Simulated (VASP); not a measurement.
# Sc (P6_3/mmc) in VASP: settings compared

Aim: see how the results for Sc move with the level of theory and the settings. Levels: PBEsol, PBE. Tasks: single point.

Everything below comes from runs of VASP 6.6.1. Logs are shortened: lines on timing, memory, paths and dates and some standing lists are left out, and cuts for length are marked.

## Step 1: The cell of the first run

It takes space group P6_3/mmc (No. 194, hexagonal). The conventional cell has a = 3.275 Å, b = 3.275 Å, c = 5.105 Å, α = 90.00°, β = 90.00°, γ = 120.00°. Sc (site symmetry -6m2) has 12 Sc at 3.18 to 3.28 Å within 4.2 Å.

## Step 2: Single point, PBEsol

Contents of INCAR:

```
PREC = Accurate
ENCUT = 500
EDIFF = 1E-6
ISMEAR = -1
SIGMA = 0.05
LREAL = False
LASPH = True
NELM = 120
ALGO = Normal
ISIF = 2
LWAVE = False
LCHARG = True
GGA = PS
LELF = True
LVHAR = True
NBANDS = 18
GGA_COMPAT = False
```

Contents of KPOINTS:

```
regular mesh
0
Gamma
  9 9 5
```

Contents of POSCAR:

```
Sc
1.0
    3.2754720000      0.0000000000      0.0000000000
   -1.6377360000      2.8366420000      0.0000000000
    0.0000000000      0.0000000000      5.1051270000
Sc
2
Direct
    0.3333330000      0.6666670000      0.2500000000
    0.6666670000      0.3333330000      0.7500000000
```

Potentials or basis: VASP PAW PBE potentials, release 64 (Sc_sv).

The run is started by

```console
cat potpaw_PBE.64/Sc_sv/POTCAR > POTCAR
mpirun -np 1 vasp_std > vasp.out
```

OUTCAR:

```text
PREC = Accurate
   ENCUT = 500
   EDIFF = 1E-6
   ISMEAR = -1
   LREAL = False
   LASPH = True
   NELM = 120
   ISIF = 2
   GGA = PS

 ion  position               nearest neighbor table
   1  0.333  0.667  0.250-   2 3.18   2 3.18   2 3.18   2 3.18   2 3.18   2 3.18
   2  0.667  0.333  0.750-   1 3.18   1 3.18   1 3.18   1 3.18   1 3.18   1 3.18

  LATTYP: Found a hexagonal cell.
 ALAT       =     3.2754720000
 C/A-ratio  =     1.5585927769

  Lattice vectors:

 A1 = (   3.2754720000,   0.0000000000,   0.0000000000)
 A2 = (  -1.6377360000,   2.8366420000,   0.0000000000)
 A3 = (   0.0000000000,   0.0000000000,   5.1051270000)

Analysis of symmetry for initial positions (statically):
=====================================================================
 Subroutine PRICEL returns:
 Original cell was already a primitive cell.

 Routine SETGRP: Setting up the symmetry group for a
 hexagonal supercell.

 Subroutine GETGRP returns: Found 24 space group operations
 (whereof 12 operations were pure point group operations)
 out of a pool of 24 trial point group operations.

The static configuration has the point symmetry D_3d.
 The point group associated with its full space group is D_6h.

Analysis of symmetry for dynamics (positions and initial velocities):
=====================================================================
 Subroutine PRICEL returns:
 Original cell was already a primitive cell.

 Routine SETGRP: Setting up the symmetry group for a
 hexagonal supercell.

 Subroutine GETGRP returns: Found 24 space group operations
 (whereof 12 operations were pure point group operations)
 out of a pool of 24 trial point group operations.

The dynamic configuration has the point symmetry D_3d.
 The point group associated with its full space group is D_6h.

 Subroutine INISYM returns: Found 24 space group operations
 (whereof 12 operations are pure point group operations),
 and found     1 'primitive' translations

----------------------------------------------------------------------------------------

                                     Primitive cell

  volume of cell :      47.4335

  direct lattice vectors                    reciprocal lattice vectors
     3.275472000  0.000000000  0.000000000     0.305299511  0.176264752  0.000000000
    -1.637736000  2.836642000  0.000000000     0.000000000  0.352529505  0.000000000
     0.000000000  0.000000000  5.105127000     0.000000000  0.000000000  0.195881513

  length of vectors
     3.275472000  3.275472033  5.105127000     0.352529509  0.352529505  0.195881513

  position of ions in fractional coordinates (direct lattice)
     0.333333000  0.666667000  0.250000000
     0.666667000  0.333333000  0.750000000

  ion indices of the primitive-cell ions
   primitive index   ion index
                 1           1
                 2           2

----------------------------------------------------------------------------------------

 KPOINTS: regular mesh

Automatic generation of k-mesh.
 Grid dimensions read from file:
 generate k-points for:    9    9    5

 Generating k-lattice:

  Cartesian coordinates                     Fractional coordinates (reciprocal lattice)
     0.033922168  0.019584972  0.000000000     0.111111111  0.000000000  0.000000000
     0.000000000  0.039169945  0.000000000     0.000000000  0.111111111  0.000000000
     0.000000000  0.000000000  0.039176303     0.000000000  0.000000000  0.200000000

  Length of vectors
     0.039169945  0.039169945  0.039176303

  Shift w.r.t. Gamma in fractional coordinates (k-lattice)
     0.000000000  0.000000000  0.000000000

 Subroutine IBZKPT returns following result:
 ===========================================

 Found     36 irreducible k-points:

 Following reciprocal coordinates:
            Coordinates               Weight
  0.000000  0.000000  0.000000      1.000000
  0.111111  0.000000  0.000000      6.000000
  0.222222  0.000000  0.000000      6.000000
  0.333333  0.000000  0.000000      6.000000
  0.444444  0.000000  0.000000      6.000000
  0.111111  0.111111  0.000000      6.000000
[... 16 lines left out ...]
  0.333333  0.222222  0.200000     24.000000
  0.333333  0.333333  0.200000      4.000000
 [... further k-points ...]
   k-points           NKPTS =     36   k-points in BZ     NKDIM =     36   number of bands    NBANDS=     18
   number of dos      NEDOS =    301   number of ions     NIONS =      2
   total plane-waves  NPLWV =  23040
   dimension x,y,z NGX =    24 NGY =   24 NGZ =   40
   dimension x,y,z NGXF=    48 NGYF=   48 NGZF=   80
   ions per type =               2
   NGX,Y,Z   is equivalent  to a cutoff of  12.18, 12.18, 13.03 a.u.
   NGXF,Y,Z  is equivalent  to a cutoff of  24.36, 24.36, 26.05 a.u.
 SYSTEM =  unknown system
   PREC   = accura    normal or accurate (medium, high low for compatibility)
   ISTART =      0    job   : 0-new  1-cont  2-samecut
   ICHARG =      2    charge: 1-file 2-atom 10-const
   ISPIN  =      1    spin polarized calculation?
   LNONCOLLINEAR =      F non collinear calculations
   LSORBIT =      F    spin-orbit coupling
   LASPH  =      T    aspherical Exc in radial PAW
   ENCUT  =  500.0 eV  36.75 Ry    6.06 a.u.   5.97  5.97  9.31*2*pi/ulx,y,z
   NELM   =    120;   NELMIN=  2; NELMDL= -5     # of ELM steps
   EDIFF  = 0.1E-05   stopping-criterion for ELM
   LREAL  =      F    real-space projection
   EDIFFG = 0.1E-04   stopping-criterion for IOM
   NSW    =      0    number of steps for IOM
   IBRION =     -1    ionic relax: 0-MD 1-quasi-New 2-CG
   NFREE  =      0    steps in history (QN), initial steepest desc. (CG)
   ISIF   =      2    stress and relaxation
   ISYM   =      2    0-nonsym 1-usesym 2-fastsym
   POTIM  = 0.5000    time-step for ionic-motion
   TEBEG  =    0.0;   TEEND  =   0.0 temperature during run
   PSTRESS=    0.0 pullay stress
   NELECT =      22.0000    total number of electrons
   NUPDOWN=      -1.0000    fix difference up-down
   EMIN   =  10.00;   EMAX   =-10.00  energy-range for DOS
   EFERMI =   0.00;   METHOD = LEGACY
   ISMEAR =    -1;   SIGMA  =   0.05  broadening in eV -4-tet -1-fermi 0-gaus
   EFERMI_NEDOS =   21; number of points for ismear=-14 and -15
   IALGO  =     38    algorithm
   IMIX   =      4    mixing-type and parameters
     AMIX     =   0.40;   BMIX     =  1.00
     AMIX_MAG =   1.60;   BMIX_MAG =  1.00
  volume/ion in A,a.u.               =      23.72       160.05
  Fermi-wavevector in a.u.,A,eV,Ry     =   1.267226  2.394710 21.849075  1.605862
  Thomas-Fermi vector in A             =   2.400385
   LORBIT       =      0    0 simple, 1 ext, 2 COOP (PROOUT), +10 PAW based schemes
   GGA     = PS    functional components
   LHFCALC =     F    Hartree Fock is set to
   AEXX    =    0.0000 exact exchange contribution
   IVDW    =     0    specifies the selected vdW correction
   LEPSILON=     F    determine dielectric tensor
   LRPA    =     F    only Hartree local field effects (RPA)
 non-spin polarized calculation
  energy-cutoff  :      500.00
  volume of cell :       47.43
 maximum number of plane-waves:      1218
 NGX is ok and might be reduce to    24

 number of electron      22.0000006 magnetization

 Free energy of the ion-electron system (eV)
  ---------------------------------------------------
  ext. energy  EPLUGINS =         0.00000000
  ---------------------------------------------------
  free energy    TOTEN  =       -13.22590888 eV

  energy without entropy =      -13.19170008  energy(sigma->0) =      -13.20880448

 E-fermi :   3.8040     XC(G=0): -10.1485

 val. band max:        3.7797296274   @ k =   0.3333   0.1111   0.4000
 cond. band min:       3.8045486849   @ k =   0.4444   0.1111   0.4000
 fundamental gap:      0.0248190575
 Fermi energy:         3.8040338745

 k-point     1 :       0.0000    0.0000    0.0000
  band No.  band energies     occupation
      1     -45.3070      2.00000
      2     -45.2215      2.00000
      3     -24.2644      2.00000
      4     -23.8674      2.00000
      5     -23.8674      2.00000
      6     -23.7913      2.00000
[... 10 lines left out ...]
     17       6.1944      0.00000
     18       6.1945      0.00000

 k-point     2 :       0.1111    0.0000    0.0000
  band No.  band energies     occupation
      1     -45.3001      2.00000
      2     -45.2193      2.00000
      3     -24.2460      2.00000
      4     -23.9024      2.00000
      5     -23.8795      2.00000
      6     -23.8280      2.00000
[... 10 lines left out ...]
     17       6.0289      0.00000
     18       6.0903      0.00000

 k-point     3 :       0.2222    0.0000    0.0000
  band No.  band energies     occupation
      1     -45.2821      2.00000
      2     -45.2142      2.00000
      3     -24.1952      2.00000
      4     -23.9921      2.00000
      5     -23.9179      2.00000
      6     -23.9087      2.00000
[... 10 lines left out ...]
     17       6.4593      0.00000
     18       6.5865      0.00000

 k-point     4 :       0.3333    0.0000    0.0000
  band No.  band energies     occupation
      1     -45.2595      2.00000
      2     -45.2105      2.00000
      3     -24.1256      2.00000
      4     -24.0956      2.00000
      5     -24.0153      2.00000
      6     -23.9402      2.00000
[... 375 lines left out ...]
      4     -24.0978      2.00000
      5     -23.9859      2.00000
      6     -23.9768      2.00000
[... 10 lines left out ...]
     17       7.4274      0.00000
     18       7.6612      0.00000

 k-point    23 :       0.3333    0.2222    0.2000
  band No.  band energies     occupation
      1     -45.2304      2.00000
      2     -45.2148      2.00000
      3     -24.1517      2.00000
      4     -24.1073      2.00000
      5     -24.0379      2.00000
      6     -23.9536      2.00000
[... 10 lines left out ...]
     17       7.4503      0.00000
     18       7.8851      0.00000

 k-point    24 :       0.3333    0.3333    0.2000
  band No.  band energies     occupation
      1     -45.2203      2.00000
      2     -45.2203      2.00000
      3     -24.1037      2.00000
      4     -24.0996      2.00000
      5     -24.0996      2.00000
      6     -23.9691      2.00000
[... 10 lines left out ...]
     17       7.5841      0.00000
     18       7.5841      0.00000

 [... further k-points ...]

------------------------ aborting loop because EDIFF is reached ----------------------------------------

  FORCE on cell =-STRESS in cart. coord.  units (eV):
  Direction    XX          YY          ZZ          XY          YZ          ZX
  --------------------------------------------------------------------------------------
  -------------------------------------------------------------------------------------
  Total       -0.0160921     -0.0160921     -0.0728398      0.0000000      0.0000000      0.0000000
  in kB       -0.5435487     -0.5435487     -2.4603340      0.0000000      0.0000000      0.0000000
  external PRESSURE =      -1.1824771 kB  Pullay stress =       0.0000000 kB

 VOLUME and BASIS-vectors are now :
 -----------------------------------------------------------------------------
  energy-cutoff  :      500.00
  volume of cell :       47.43
      direct lattice vectors                 reciprocal lattice vectors
     3.275472000  0.000000000  0.000000000     0.305299511  0.176264752  0.000000000
    -1.637736000  2.836642000  0.000000000     0.000000000  0.352529505  0.000000000
     0.000000000  0.000000000  5.105127000     0.000000000  0.000000000  0.195881513

 POSITION                                       TOTAL-FORCE (eV/Angst)
 -----------------------------------------------------------------------------------
     -0.00000      1.89110      1.27628        -0.000000     -0.000000      0.000000
      1.63774      0.94555      3.82885         0.000000      0.000000      0.000000
 -----------------------------------------------------------------------------------
    total drift:                                0.000316     -0.000183      0.000408

  FREE ENERGIE OF THE ION-ELECTRON SYSTEM (eV)
  ---------------------------------------------------
  free  energy   TOTEN  =       -13.2259088818 eV

  energy  without entropy=      -13.1917000841  energy(sigma->0) =      -13.20880448
```

It took 25 s on 1 thread of Intel Xeon (Emerald Rapids), shared host; peak memory 0.17 GiB.

What came out:

* Free energy: -13.2259 eV
* Pressure: -0.1 GPa
* Band gap on the k mesh: zero (bands 11 and 12 overlap by 1.32 eV)

Stress tensor (GPa, compression positive):
```
-0.05  0.00  0.00
 0.00 -0.05  0.00
 0.00  0.00 -0.25
```

Levels at points of the mesh, in eV from the Fermi level:
| k point | band 8 | band 9 | band 10 | band 11 | band 12 | band 13 | band 14 | band 15 |
| --- | --- | --- | --- | --- | --- | --- | --- | --- |
| (0.00, 0.00, 0.00) | -27.57 | -5.21 | -1.70 | 0.70 | 1.63 | 1.63 | 1.90 | 2.10 |

Caveat: the PAW data sets were made with another functional, which shifts forces and pressure a little.

## Step 3: Single point, PBE

Contents of INCAR:

```
SYSTEM = Sc
  PREC = Accurate
  ENCUT = 500
  EDIFF = 1E-6
  ISMEAR = -1
  SIGMA = 0.05
  LREAL = .FALSE.
  LASPH = .TRUE.
  NELM = 120
  ALGO = Normal
  ISIF = 2
  LWAVE = .FALSE.
  LCHARG = .FALSE.
  GGA = PE
  NBANDS = 18
  GGA_COMPAT = .FALSE.
```

Contents of KPOINTS:

```
Automatic mesh
0
G
  9 9 5
  0 0 0
```

POSCAR is that of step 2.

Potentials or basis: VASP PAW PBE potentials, release 64 (Sc_sv).

The run is started by

```console
cat potpaw_PBE.64/Sc_sv/POTCAR > POTCAR
mpirun -np 1 vasp_std > vasp.out
```

Wall time 18 s (1 thread of Intel Xeon 8481C, shared host); peak memory 0.17 GiB.

The run converged. Its results:

* Free energy: -12.5000 eV
* Pressure: 2.3 GPa
* Band gap on the k mesh: zero (bands 11 and 12 overlap by 1.32 eV)

Stress tensor (GPa, compression positive):
```
2.33 0.00 0.00
0.00 2.33 0.00
0.00 0.00 2.23
```

Levels at points of the mesh, in eV from the Fermi level:
```tsv
k point	band 9	band 10	band 11	band 12	band 13	band 14
(0.00, 0.00, 0.00)	-5.20	-1.69	0.69	1.63	1.63	1.90
```

The gap in the log of VASP goes by the Fermi energy; the results here count the filled bands.